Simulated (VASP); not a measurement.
# Ga3As4Se in VASP: a series of runs

Ga3As4Se is run at these levels: PBE; tasks: single point.

Program: VASP 6.6.1. These are calculated values, not measurements. Logs are shortened: lines on timing, memory, paths and dates and some standing lists are left out, and cuts for length are marked.

## 1. The cell of the first run

It takes space group R-3m (No. 166, trigonal). Conventional cell: a = 7.701 Å, b = 7.701 Å, c = 9.457 Å, α = 90.00°, β = 90.00°, γ = 120.00°. Ga (site symmetry 2/m) has 6 As at 2.73 Å within 3.6 Å. As (site symmetry 2/m) has 2 Se at 2.73 Å and 4 Ga at 2.73 Å within 3.6 Å. Within 3.6 Å of As (site symmetry -3m) lie 6 Ga at 2.73 Å. Se (site symmetry -3m) has 6 As at 2.73 Å within 3.6 Å.

The cell was generated, and may not be a known phase.

## 2. Single point, PBE

File INCAR:

```
PREC = Accurate
ENCUT = 500
EDIFF = 1E-6
ISMEAR = 0
SIGMA = 0.2
LREAL = False
LASPH = True
NELM = 120
ALGO = Normal
ISIF = 2
LWAVE = False
LCHARG = False
GGA = PE
NBANDS = 42
GGA_COMPAT = False
```

File KPOINTS:

```
regular mesh
0
Gamma
  3 3 3
```

File POSCAR:

```
Ga3As4Se
1.0
    3.8506023247      2.2231462887      3.1522380876
   -3.8506023247      2.2231462887      3.1522380876
    0.0000000000     -4.4462925774      3.1522380876
Ga As Se
3 4 1
Direct
    0.0000000000      0.0000000000      0.5000000000
    0.5000000000      0.0000000000      0.0000000000
    0.0000000000      0.5000000000      0.0000000000
    0.5000000000      0.5000000000      0.0000000000
    0.0000000000      0.5000000000      0.5000000000
    0.5000000000      0.0000000000      0.5000000000
    0.0000000000      0.0000000000      0.0000000000
    0.5000000000      0.5000000000      0.5000000000
```

Potentials or basis: VASP PAW PBE potentials, release 64 (Ga_d, As, Se).

Run with:

```
> cat potpaw_PBE.64/Ga_d/POTCAR potpaw_PBE.64/As/POTCAR potpaw_PBE.64/Se/POTCAR > POTCAR
> mpirun -np 1 vasp_std > vasp.out
```

OUTCAR:

```text
PREC = Accurate
   ENCUT = 500
   EDIFF = 1E-6
   ISMEAR = 0
   LREAL = False
   LASPH = True
   NELM = 120
   ISIF = 2
   GGA = PE

 ion  position               nearest neighbor table
   1  0.000  0.000  0.500-   7 2.73   7 2.73   5 2.73   6 2.73   5 2.73   6 2.73
   2  0.500  0.000  0.000-   6 2.73   6 2.73   7 2.73   4 2.73   4 2.73   7 2.73
   3  0.000  0.500  0.000-   5 2.73   5 2.73   7 2.73   4 2.73   7 2.73   4 2.73
   4  0.500  0.500  0.000-   8 2.73   8 2.73   2 2.73   3 2.73   2 2.73   3 2.73
   5  0.000  0.500  0.500-   3 2.73   3 2.73   8 2.73   1 2.73   1 2.73   8 2.73
   6  0.500  0.000  0.500-   2 2.73   2 2.73   8 2.73   1 2.73   8 2.73   1 2.73
   7  0.000  0.000  0.000-   1 2.73   1 2.73   3 2.73   2 2.73   3 2.73   2 2.73
   8  0.500  0.500  0.500-   4 2.73   4 2.73   6 2.73   5 2.73   6 2.73   5 2.73

  LATTYP: Found a trigonal (rhomboedric) cell.
 ALAT       =     5.4503323426
 COS(alpha) =     0.0017453008

  Lattice vectors:

 A1 = (   3.8506023247,   2.2231462887,   3.1522380876)
 A2 = (  -3.8506023247,   2.2231462887,   3.1522380876)
 A3 = (   0.0000000000,  -4.4462925774,   3.1522380876)

Analysis of symmetry for initial positions (statically):
=====================================================================
 Subroutine PRICEL returns:
 Original cell was already a primitive cell.

 Routine SETGRP: Setting up the symmetry group for a
 trigonal (rhombohedral) supercell.

 Subroutine GETGRP returns: Found 12 space group operations
 (whereof 12 operations were pure point group operations)
 out of a pool of 12 trial point group operations.

The static configuration has the point symmetry D_3d.

Analysis of symmetry for dynamics (positions and initial velocities):
=====================================================================
 Subroutine PRICEL returns:
 Original cell was already a primitive cell.

 Routine SETGRP: Setting up the symmetry group for a
 trigonal (rhombohedral) supercell.

 Subroutine GETGRP returns: Found 12 space group operations
 (whereof 12 operations were pure point group operations)
 out of a pool of 12 trial point group operations.

The dynamic configuration has the point symmetry D_3d.

 Subroutine INISYM returns: Found 12 space group operations
 (whereof 12 operations are pure point group operations),
 and found     1 'primitive' translations

----------------------------------------------------------------------------------------

                                     Primitive cell

  volume of cell :     161.9075
[... 88 lines left out ...]
   ISIF   =      2    stress and relaxation
   ISYM   =      2    0-nonsym 1-usesym 2-fastsym
   POTIM  = 0.5000    time-step for ionic-motion
   TEBEG  =    0.0;   TEEND  =   0.0 temperature during run
   PSTRESS=    0.0 pullay stress
   NELECT =      65.0000    total number of electrons
   NUPDOWN=      -1.0000    fix difference up-down
   EMIN   =  10.00;   EMAX   =-10.00  energy-range for DOS
   EFERMI =   0.00;   METHOD = LEGACY
   ISMEAR =     0;   SIGMA  =   0.20  broadening in eV -4-tet -1-fermi 0-gaus
   EFERMI_NEDOS =   21; number of points for ismear=-14 and -15
   IALGO  =     38    algorithm
   IMIX   =      4    mixing-type and parameters
     AMIX     =   0.40;   BMIX     =  1.00
     AMIX_MAG =   1.60;   BMIX_MAG =  1.00
  volume/ion in A,a.u.               =      20.24       136.58
  Fermi-wavevector in a.u.,A,eV,Ry     =   1.207694  2.282211 19.844439  1.458525
  Thomas-Fermi vector in A             =   2.343324
   LORBIT       =      0    0 simple, 1 ext, 2 COOP (PROOUT), +10 PAW based schemes
   GGA     = PE    functional components
   LHFCALC =     F    Hartree Fock is set to
   AEXX    =    0.0000 exact exchange contribution
   IVDW    =     0    specifies the selected vdW correction
   LEPSILON=     F    determine dielectric tensor
   LRPA    =     F    only Hartree local field effects (RPA)
 non-spin polarized calculation
 Gauss-broadening in eV      SIGMA  =   0.20
  energy-cutoff  :      500.00
  volume of cell :      161.91
 maximum number of plane-waves:      4116
   NGX = 19   NGY = 19   NGZ = 19

 number of electron      65.0000085 magnetization

 Free energy of the ion-electron system (eV)
  ---------------------------------------------------
  ext. energy  EPLUGINS =         0.00000000
  ---------------------------------------------------
  free energy    TOTEN  =       -30.07292751 eV

  energy without entropy =      -29.93596894  energy(sigma->0) =      -30.00444823

 E-fermi :   5.5962     XC(G=0): -10.4210

 val. band max:        5.5089236244   @ k =   0.3333   0.3333  -0.0000
 cond. band min:       5.6218833686   @ k =  -0.3333   0.3333   0.0000
 fundamental gap:      0.1129597442
 Fermi energy:         5.5961629767

 k-point     1 :       0.0000    0.0000    0.0000
  band No.  band energies     occupation
      1     -10.0800      2.00000
      2      -9.5407      2.00000
      3      -9.5407      2.00000
      4      -9.4868      2.00000
      5      -9.4260      2.00000
      6      -9.4217      2.00000
[... 259 lines left out ...]
     41       9.8294      0.00000
     42       9.9181      0.00000

------------------------ aborting loop because EDIFF is reached ----------------------------------------

  FORCE on cell =-STRESS in cart. coord.  units (eV):
  Direction    XX          YY          ZZ          XY          YZ          ZX
  --------------------------------------------------------------------------------------
  -------------------------------------------------------------------------------------
  Total        0.3750283      0.3750283      0.2491643     -0.0000000      0.0000000      0.0000000
  in kB        3.7111424      3.7111424      2.4656387     -0.0000000      0.0000000      0.0000000
  external PRESSURE =       3.2959745 kB  Pullay stress =       0.0000000 kB

 VOLUME and BASIS-vectors are now :
 -----------------------------------------------------------------------------
  energy-cutoff  :      500.00
  volume of cell :      161.91
      direct lattice vectors                 reciprocal lattice vectors
     3.850602325  2.223146289  3.152238088     0.129849815  0.074968826  0.105744974
    -3.850602325  2.223146289  3.152238088    -0.129849815  0.074968826  0.105744974
     0.000000000 -4.446292577  3.152238088     0.000000000 -0.149937651  0.105744974

 POSITION                                       TOTAL-FORCE (eV/Angst)
 -----------------------------------------------------------------------------------
      0.00000     -2.22315      1.57612         0.000000      0.000000     -0.000000
      1.92530      1.11157      1.57612        -0.000000     -0.000000     -0.000000
     -1.92530      1.11157      1.57612        -0.000000     -0.000000      0.000000
      0.00000      2.22315      3.15224         0.000000      0.000000      0.000000
     -1.92530     -1.11157      3.15224        -0.000000      0.000000     -0.000000
      1.92530     -1.11157      3.15224         0.000000     -0.000000      0.000000
      0.00000      0.00000      0.00000        -0.000000     -0.000000      0.000000
      0.00000      0.00000      4.72836        -0.000000      0.000000     -0.000000
 -----------------------------------------------------------------------------------
    total drift:                               -0.000000      0.000000      0.000000

  FREE ENERGIE OF THE ION-ELECTRON SYSTEM (eV)
  ---------------------------------------------------
  free  energy   TOTEN  =       -30.0729275141 eV

  energy  without entropy=      -29.9359689361  energy(sigma->0) =      -30.00444823
```

It took 38 s on 1 thread of Intel Xeon 8481C, shared host; peak memory 0.25 GiB.

What came out:

* Free energy: -30.0729 eV
* Pressure: 0.3 GPa
* Band gap on the k mesh: zero (an odd number of electrons rules out a gap without spin polarisation)

Stress tensor (GPa, compression positive):
```
0.37 0.00 0.00
0.00 0.37 0.00
0.00 0.00 0.25
```

Caveat: the k points lie up to 0.38 Å⁻¹ apart, too coarse for converged energies and pressures of a metal; an odd number of electrons without spin polarisation forces a metal; a magnetic or distorted state may lie lower.

## 3. Single point, PBE

This run uses another cell than the first one, of 20.48 Å³/atom.

File INCAR:

```
SYSTEM = Ga3As4Se
ALGO = Normal ; EDIFF = 1E-6
ENCUT = 500 ; GGA = PE
GGA_COMPAT = .FALSE. ; ISIF = 2
ISMEAR = 0 ; LASPH = .TRUE.
LCHARG = .FALSE. ; LREAL = .FALSE.
LWAVE = .FALSE. ; NBANDS = 42
NELM = 120 ; PREC = Accurate
SIGMA = 0.2
```

File KPOINTS:

```
k-points
0
G
  3 3 3
  0 0 0
```

File POSCAR:

```
Ga3As4Se
1.0
    5.4720691407      0.0000000000      0.0000000000
    0.0000000000      5.4720691407      0.0000000000
    0.0000000000      0.0000000000      5.4720691407
Ga As Se
3 4 1
Direct
    0.0000000000      0.5000000000      0.5000000000
    0.5000000000      0.0000000000      0.5000000000
    0.5000000000      0.5000000000      0.0000000000
    0.5000000000      0.0000000000      0.0000000000
    0.0000000000      0.5000000000      0.0000000000
    0.0000000000      0.0000000000      0.5000000000
    0.5000000000      0.5000000000      0.5000000000
    0.0000000000      0.0000000000      0.0000000000
```

Potentials or basis: VASP PAW PBE potentials, release 64 (Ga_d, As, Se).

Run with:

```
> cat potpaw_PBE.64/Ga_d/POTCAR potpaw_PBE.64/As/POTCAR potpaw_PBE.64/Se/POTCAR > POTCAR
> mpirun -np 1 vasp_std > vasp.out
```

It took 39 s on 1 thread of Intel Xeon 8481C, shared host; peak memory 0.24 GiB.

It converged, with:

```
Free energy            : -30.0722 eV
Pressure               : -0.5 GPa
Band gap on the k mesh : zero (an odd number of electrons rules out a gap without spin polarisation)
```

Levels at points of the mesh, in eV from the Fermi level:
```csv
k point,band 30,band 31,band 32,band 33,band 34,band 35
"(0.00, 0.00, 0.00)",-2.90,-2.90,-1.43,-0.70,-0.70,-0.70
```

Caveat: the k points lie up to 0.38 Å⁻¹ apart, too coarse for converged energies and pressures of a metal; an odd number of electrons without spin polarisation forces a metal; a magnetic or distorted state may lie lower.

The gap in the log of VASP goes by the Fermi energy; the results here count the filled bands.